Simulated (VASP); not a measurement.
ZnO: single point with LDA

The system is ZnO, a slab with vacuum.

```
Zn O
1.0
     3.11900    0.00000    0.00000
    -1.55950    2.70113    0.00000
     0.00000    0.00000   28.00000
Zn O
1 1
Direct
  0.33333 0.66667 0.51020
  0.66667 0.33333 0.48980
```

```json
{
  "Program": "VASP 6.6.1",
  "Task": "single point",
  "Functional": "LDA",
  "Potentials or basis": "VASP PAW LDA potentials, release 64 (Zn, O)",
  "Cutoff": "520 eV",
  "k mesh": "12 × 12 × 1",
  "Occupations": "gaussian, width 0.02 eV",
  "Spin": "no spin polarisation"
}
```

```
Largest force          : 2.009 eV/Å
Band gap on the k mesh : 1.07 eV
```

Forces in eV/Å, atoms in the order of the input:
```
Zn   0.000  0.000 -2.009
O    0.000  0.000  2.009
```

Levels at points of the mesh, in eV from the valence-band top:
| k point | band 6 | band 7 | band 8 | band 9 | band 10 | band 11 | band 12 | band 13 |
| --- | --- | --- | --- | --- | --- | --- | --- | --- |
| (0.00, 0.00, 0.00) | -5.09 | -3.18 | 0.00 | 0.00 | 1.07 | 3.87 | 4.34 | 5.16 |
| (0.50, 0.00, 0.00) | -4.91 | -4.32 | -1.50 | -1.41 | 3.93 | 5.80 | 8.81 | 9.07 |

Run time: 110 s on 1 thread of Intel Xeon 8481C, on a shared host, peak memory 0.29 GiB.
